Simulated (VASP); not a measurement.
# Mo (Im-3m) in VASP: a series of runs

Runs on Mo. Level: PBE. Tasks: single point, relaxation of cell and atoms.

All numbers are computed with VASP 6.6.1; they aren't measurements. Logs are shortened: lines on timing, memory, paths and dates and some standing lists are left out, and cuts for length are marked.

## 1. The cell of the first run

The structure is cubic, space group Im-3m (No. 229). Conventional cell: a = 3.163 Å, b = 3.163 Å, c = 3.163 Å, α = 90.00°, β = 90.00°, γ = 90.00°. Within 3.6 Å of Mo (site symmetry m-3m) lie 14 Mo at 2.74 to 3.16 Å.

## 2. Single point, PBE

Contents of INCAR:

```
SYSTEM = Mo
PREC = Accurate
ENCUT = 500
EDIFF = 1E-6
ISMEAR = 0
SIGMA = 0.1
LREAL = .FALSE.
LASPH = .TRUE.
NELM = 120
ALGO = Normal
ISIF = 2
LWAVE = .FALSE.
LCHARG = .FALSE.
GGA = PE
NBANDS = 13
GGA_COMPAT = .FALSE.
```

Contents of KPOINTS:

```
Automatic mesh
0
G
  8 8 8
  0 0 0
```

Contents of POSCAR:

```
Mo
1.0
   -1.5816435785      1.5816435785      1.5816435785
    1.5816435785     -1.5816435785      1.5816435785
    1.5816435785      1.5816435785     -1.5816435785
Mo
1
Direct
    0.0000000000      0.0000000000      0.0000000000
```

Potentials or basis: VASP PAW PBE potentials, release 64 (Mo_sv).

Run with:

```sh
cat potpaw_PBE.64/Mo_sv/POTCAR > POTCAR
mpirun -np 1 vasp_std > vasp.out
```

OUTCAR:

```text
SYSTEM = Mo
   PREC = Accurate
   ENCUT = 500
   EDIFF = 1E-6
   ISMEAR = 0
   LREAL = .FALSE.
   LASPH = .TRUE.
   NELM = 120
   ISIF = 2
   GGA = PE

 ion  position               nearest neighbor table
   1  0.000  0.000  0.000-

  LATTYP: Found a body centered cubic cell.
 ALAT       =     3.1632871570

  Lattice vectors:

 A1 = (  -1.5816435785,   1.5816435785,   1.5816435785)
 A2 = (   1.5816435785,  -1.5816435785,   1.5816435785)
 A3 = (   1.5816435785,   1.5816435785,  -1.5816435785)

Analysis of symmetry for initial positions (statically):
=====================================================================
 Subroutine PRICEL returns:
 Original cell was already a primitive cell.

 Routine SETGRP: Setting up the symmetry group for a
 body centered cubic supercell.

 Subroutine GETGRP returns: Found 48 space group operations
 (whereof 48 operations were pure point group operations)
 out of a pool of 48 trial point group operations.

The static configuration has the point symmetry O_h .

Analysis of symmetry for dynamics (positions and initial velocities):
=====================================================================
 Subroutine PRICEL returns:
 Original cell was already a primitive cell.

 Routine SETGRP: Setting up the symmetry group for a
 body centered cubic supercell.

 Subroutine GETGRP returns: Found 48 space group operations
 (whereof 48 operations were pure point group operations)
 out of a pool of 48 trial point group operations.

The dynamic configuration has the point symmetry O_h .

 Subroutine INISYM returns: Found 48 space group operations
 (whereof 48 operations are pure point group operations),
 and found     1 'primitive' translations

----------------------------------------------------------------------------------------

                                     Primitive cell

  volume of cell :      15.8265

  direct lattice vectors                    reciprocal lattice vectors
    -1.581643579  1.581643579  1.581643579     0.000000000  0.316126849  0.316126849
     1.581643579 -1.581643579  1.581643579     0.316126849  0.000000000  0.316126849
     1.581643579  1.581643579 -1.581643579     0.316126849  0.316126849  0.000000000

  length of vectors
     2.739487037  2.739487037  2.739487037     0.447070877  0.447070877  0.447070877

  position of ions in fractional coordinates (direct lattice)
     0.000000000  0.000000000  0.000000000

  ion indices of the primitive-cell ions
   primitive index   ion index
                 1           1

----------------------------------------------------------------------------------------

 KPOINTS: Automatic mesh

Automatic generation of k-mesh.
 Grid dimensions read from file:
 generate k-points for:    8    8    8

 Generating k-lattice:

  Cartesian coordinates                     Fractional coordinates (reciprocal lattice)
     0.000000000  0.039515856  0.039515856     0.125000000  0.000000000  0.000000000
     0.039515856  0.000000000  0.039515856     0.000000000  0.125000000  0.000000000
     0.039515856  0.039515856  0.000000000     0.000000000  0.000000000  0.125000000

  Length of vectors
     0.055883860  0.055883860  0.055883860

  Shift w.r.t. Gamma in fractional coordinates (k-lattice)
     0.000000000  0.000000000  0.000000000

 Subroutine IBZKPT returns following result:
 ===========================================

 Found     29 irreducible k-points:

 Following reciprocal coordinates:
            Coordinates               Weight
  0.000000  0.000000  0.000000      1.000000
  0.125000  0.000000  0.000000     12.000000
  0.250000  0.000000  0.000000     12.000000
  0.375000  0.000000  0.000000     12.000000
  0.500000  0.000000  0.000000      6.000000
  0.125000  0.125000  0.000000     24.000000
[... 16 lines left out ...]
 -0.250000  0.250000  0.250000      6.000000
 -0.375000  0.375000  0.250000     24.000000
 [... further k-points ...]
   k-points           NKPTS =     29   k-points in BZ     NKDIM =     29   number of bands    NBANDS=     13
   number of dos      NEDOS =    301   number of ions     NIONS =      1
   total plane-waves  NPLWV =   8000
   dimension x,y,z NGX =    20 NGY =   20 NGZ =   20
   dimension x,y,z NGXF=    40 NGYF=   40 NGZF=   40
   ions per type =               1
   NGX,Y,Z   is equivalent  to a cutoff of  12.14, 12.14, 12.14 a.u.
   NGXF,Y,Z  is equivalent  to a cutoff of  24.27, 24.27, 24.27 a.u.
 SYSTEM =  Mo
   PREC   = accura    normal or accurate (medium, high low for compatibility)
   ISTART =      0    job   : 0-new  1-cont  2-samecut
   ICHARG =      2    charge: 1-file 2-atom 10-const
   ISPIN  =      1    spin polarized calculation?
   LNONCOLLINEAR =      F non collinear calculations
   LSORBIT =      F    spin-orbit coupling
   LASPH  =      T    aspherical Exc in radial PAW
   ENCUT  =  500.0 eV  36.75 Ry    6.06 a.u.   4.99  4.99  4.99*2*pi/ulx,y,z
   NELM   =    120;   NELMIN=  2; NELMDL= -5     # of ELM steps
   EDIFF  = 0.1E-05   stopping-criterion for ELM
   LREAL  =      F    real-space projection
   EDIFFG = 0.1E-04   stopping-criterion for IOM
   NSW    =      0    number of steps for IOM
   IBRION =     -1    ionic relax: 0-MD 1-quasi-New 2-CG
   NFREE  =      0    steps in history (QN), initial steepest desc. (CG)
   ISIF   =      2    stress and relaxation
   ISYM   =      2    0-nonsym 1-usesym 2-fastsym
   POTIM  = 0.5000    time-step for ionic-motion
   TEBEG  =    0.0;   TEEND  =   0.0 temperature during run
   PSTRESS=    0.0 pullay stress
   NELECT =      14.0000    total number of electrons
   NUPDOWN=      -1.0000    fix difference up-down
   EMIN   =  10.00;   EMAX   =-10.00  energy-range for DOS
   EFERMI =   0.00;   METHOD = LEGACY
   ISMEAR =     0;   SIGMA  =   0.10  broadening in eV -4-tet -1-fermi 0-gaus
   EFERMI_NEDOS =   21; number of points for ismear=-14 and -15
   IALGO  =     38    algorithm
   IMIX   =      4    mixing-type and parameters
     AMIX     =   0.40;   BMIX     =  1.00
     AMIX_MAG =   1.60;   BMIX_MAG =  1.00
  volume/ion in A,a.u.               =      15.83       106.80
  Fermi-wavevector in a.u.,A,eV,Ry     =   1.571528  2.969758 33.602327  2.469701
  Thomas-Fermi vector in A             =   2.673099
   LORBIT       =      0    0 simple, 1 ext, 2 COOP (PROOUT), +10 PAW based schemes
   GGA     = PE    functional components
   LHFCALC =     F    Hartree Fock is set to
   AEXX    =    0.0000 exact exchange contribution
   IVDW    =     0    specifies the selected vdW correction
   LEPSILON=     F    determine dielectric tensor
   LRPA    =     F    only Hartree local field effects (RPA)
 non-spin polarized calculation
 Gauss-broadening in eV      SIGMA  =   0.10
  energy-cutoff  :      500.00
  volume of cell :       15.83
 maximum number of plane-waves:       420
   NGX =  9   NGY =  9   NGZ =  9

 number of electron      14.0000004 magnetization

 Free energy of the ion-electron system (eV)
  ---------------------------------------------------
  ext. energy  EPLUGINS =         0.00000000
  ---------------------------------------------------
  free energy    TOTEN  =       -10.91527148 eV

  energy without entropy =      -10.91101030  energy(sigma->0) =      -10.91314089

 E-fermi :  12.2705     XC(G=0): -13.3224

 val. band max:       12.2647568077   @ k =  -0.2500   0.2500   0.1250
 cond. band min:      12.3722540037   @ k =   0.3750   0.0000   0.0000
 fundamental gap:      0.1074971960
 Fermi energy:        12.2705459527

 k-point     1 :       0.0000    0.0000    0.0000
  band No.  band energies     occupation
      1     -48.8952      2.00000
      2     -22.1889      2.00000
      3     -22.1889      2.00000
      4     -22.1889      2.00000
      5       5.2001      2.00000
      6      11.0489      2.00000
      7      11.0489      2.00000
      8      11.0489      2.00000
      9      14.0289      0.00000
     10      14.0289      0.00000
     11      27.2078      0.00000
     12      27.2078      0.00000
     13      27.2078      0.00000

 k-point     2 :       0.1250    0.0000    0.0000
  band No.  band energies     occupation
      1     -48.8591      2.00000
      2     -22.3978      2.00000
      3     -22.2538      2.00000
      4     -22.1904      2.00000
      5       5.8515      2.00000
      6      10.6921      2.00000
      7      10.9605      2.00000
      8      11.6784      2.00000
      9      13.6045      0.00000
     10      14.0472      0.00000
     11      27.6103      0.00000
     12      28.3077      0.00000
     13      28.3267      0.00000

 k-point     3 :       0.2500    0.0000    0.0000
  band No.  band energies     occupation
      1     -48.7708      2.00000
      2     -22.8842      2.00000
      3     -22.4076      2.00000
      4     -22.1941      2.00000
      5       7.1598      2.00000
      6       9.9370      2.00000
      7      10.8459      2.00000
      8      13.4250      0.00000
      9      13.5074      0.00000
     10      14.1864      0.00000
     11      27.1533      0.00000
     12      28.4351      0.00000
     13      31.2923      0.00000
[... 305 lines left out ...]
 k-point    23 :      -0.2500    0.2500    0.2500
  band No.  band energies     occupation
      1     -48.6642      2.00000
      2     -22.9097      2.00000
      3     -22.6452      2.00000
      4     -22.6452      2.00000
      5       8.6666      2.00000
      6       9.7768      2.00000
      7      11.7783      2.00000
      8      11.7783      2.00000
      9      13.2476      0.00000
     10      15.7558      0.00000
     11      27.5265      0.00000
     12      30.5289      0.00000
     13      30.8329      0.00000

 k-point    24 :      -0.3750    0.3750    0.2500
  band No.  band energies     occupation
      1     -48.5876      2.00000
      2     -23.1885      2.00000
      3     -22.8076      2.00000
      4     -22.6849      2.00000
      5       8.5168      2.00000
      6       9.0697      2.00000
      7      11.7735      2.00000
      8      12.5956      0.00000
      9      15.2259      0.00000
     10      17.3083      0.00000
     11      26.0443      0.00000
     12      28.0614      0.00000
     13      29.1538      0.00000

 [... further k-points ...]
[... 5 lines left out ...]
  --------------------------------------------------------------------------------------
  -------------------------------------------------------------------------------------
  Total        0.0503683      0.0503683      0.0503683     -0.0000000     -0.0000000      0.0000000
  in kB        5.0989679      5.0989679      5.0989679     -0.0000000     -0.0000000      0.0000000
  external PRESSURE =       5.0989679 kB  Pullay stress =       0.0000000 kB

 VOLUME and BASIS-vectors are now :
 -----------------------------------------------------------------------------
  energy-cutoff  :      500.00
  volume of cell :       15.83
      direct lattice vectors                 reciprocal lattice vectors
    -1.581643579  1.581643579  1.581643579     0.000000000  0.316126849  0.316126849
     1.581643579 -1.581643579  1.581643579     0.316126849  0.000000000  0.316126849
     1.581643579  1.581643579 -1.581643579     0.316126849  0.316126849  0.000000000

 POSITION                                       TOTAL-FORCE (eV/Angst)
 -----------------------------------------------------------------------------------
      0.00000      0.00000      0.00000         0.000000     -0.000000      0.000000
 -----------------------------------------------------------------------------------
    total drift:                                0.000000     -0.000000     -0.000000

  FREE ENERGIE OF THE ION-ELECTRON SYSTEM (eV)
  ---------------------------------------------------
  free  energy   TOTEN  =       -10.9152714847 eV

  energy  without entropy=      -10.9110102980  energy(sigma->0) =      -10.91314089
```

It took 10 s on 1 thread of Intel Xeon (Emerald Rapids), shared host; peak memory 0.12 GiB.

Results:

```
Free energy            : -10.9153 eV
Pressure               : 0.5 GPa
Band gap on the k mesh : zero (bands 7 and 8 overlap by 5.25 eV)
```

## 3. Single point, PBE

This run uses another cell than the first one, of 15.78 Å³/atom.

Contents of INCAR:

```
SYSTEM = Mo
ALGO = Normal ; EDIFF = 1E-6
ENCUT = 500 ; GGA = PE
GGA_COMPAT = .False. ; ISIF = 2
ISMEAR = 0 ; LASPH = .True.
LCHARG = .False. ; LREAL = .False.
LWAVE = .False. ; NBANDS = 13
NELM = 120 ; PREC = Accurate
SIGMA = 0.1
```

Contents of KPOINTS:

```
k-points
0
Gamma
  18 18 18
  0 0 0
```

Contents of POSCAR:

```
Mo
1.0
   -1.5802450014      1.5802450014      1.5802450014
    1.5802450014     -1.5802450014      1.5802450014
    1.5802450014      1.5802450014     -1.5802450014
Mo
1
Direct
    0.0000000000      0.0000000000      0.0000000000
```

Potentials or basis: VASP PAW PBE potentials, release 64 (Mo_sv).

Run with:

```sh
cat potpaw_PBE.64/Mo_sv/POTCAR > POTCAR
mpirun -np 1 vasp_std > vasp.out
```

It took 24 s on 1 thread of Intel Xeon 8481C, shared host; peak memory 0.15 GiB.

It converged, with:

```
Free energy            : -10.9349 eV
Pressure               : 0.5 GPa
Band gap on the k mesh : zero (bands 7 and 8 overlap by 5.27 eV)
```

Levels at points of the mesh, in eV from the Fermi level:
```tsv
k point	band 5	band 6	band 7	band 8	band 9	band 10
(0.00, 0.00, 0.00)	-7.22	-1.36	-1.36	-1.36	1.63	1.63
(0.50, 0.00, 0.00)	-5.28	-3.37	1.57	1.65	2.27	4.66
(0.50, 0.50, 0.50)	-5.38	-5.38	3.91	3.91	3.91	8.97
```

## 4. Relaxation of cell and atoms, PBE

Contents of INCAR:

```
ALGO = Normal
EDIFF = 1E-7
EDIFFG = -0.002
ENCUT = 500
GGA = PE
GGA_COMPAT = False
IBRION = 2
ISIF = 3
ISMEAR = 0
LASPH = True
LCHARG = False
LREAL = False
LWAVE = False
NELM = 120
NELMIN = 4
NSW = 100
PREC = Accurate
SIGMA = 0.1
```

Contents of KPOINTS:

```
k-points
0
Gamma
  18 18 18
```

Contents of POSCAR:

```
Mo
1.0
   -1.5816435881      1.5816435881      1.5816435881
    1.5816435881     -1.5816435881      1.5816435881
    1.5816435881      1.5816435881     -1.5816435881
Mo
1
Direct
    0.0000000000      0.0000000000      0.0000000000
```

Run with:

```sh
cat potpaw_PBE.64/Mo_sv/POTCAR > POTCAR
mpirun -np 1 vasp_std > vasp.out
```

Run time: 39 s. Hardware: 1 thread of Intel Xeon 8481C, shared host; peak memory 0.15 GiB.

Results (log left out):

* Free energy: -10.9350 eV
* Relaxed volume: 15.82 Å³/atom
* Relaxed cell: a = 2.739 Å, b = 2.739 Å, c = 2.739 Å, α = 109.47°, β = 109.47°, γ = 109.47°
* Space group after relaxing (to 0.1 Å): Im-3m (No. 229)
* Energy gained by relaxing: 0.0 meV/atom
* Ionic steps: 3
* Pressure after relaxing: 0.0 GPa
* Band gap on the k mesh: zero (bands 7 and 8 overlap by 5.26 eV)

Final structure:
```xyz
1
Lattice="-1.5813 1.5813 1.5813 1.5813 -1.5813 1.5813 1.5813 1.5813 -1.5813" Properties=species:S:1:pos:R:3 pbc="T T T"
Mo    0.0000    0.0000    0.0000
```

Levels at points of the mesh, in eV from the Fermi level:
| k point | band 4 | band 5 | band 6 | band 7 | band 8 | band 9 | band 10 | band 11 |
| --- | --- | --- | --- | --- | --- | --- | --- | --- |
| (0.00, 0.00, 0.00) | -34.59 | -7.21 | -1.36 | -1.36 | -1.36 | 1.62 | 1.62 | 14.80 |
| (0.50, 0.00, 0.00) | -34.60 | -5.27 | -3.36 | 1.57 | 1.65 | 2.27 | 4.64 | 11.45 |
| (0.50, 0.50, 0.50) | -35.52 | -5.37 | -5.37 | 3.90 | 3.90 | 3.90 | 8.96 | 8.96 |

## 5. The runs side by side

```csv
task,cell,k mesh,gap on the mesh (eV),pressure (GPa)
single point,"a = 2.739 Å, angles 109.5°, 1 atom",8 × 8 × 8,none,0.5
single point,"a = 2.737 Å, angles 109.5°, 1 atom",18 × 18 × 18,none,0.5
relaxation of cell and atoms,"relaxed from a = 2.739 Å, angles 109.5°, 1 atom",18 × 18 × 18,none,0.0
```

Alike in all rows: level PBE; potentials or basis VASP PAW PBE potentials, release 64 (Mo_sv); no spin polarisation; cutoff (eV) 500; smearing gaussian 0.1 eV.

Absolute energies hang on the potentials; compare differences alone.

The gap in the log of VASP goes by the Fermi energy; the results here count the filled bands.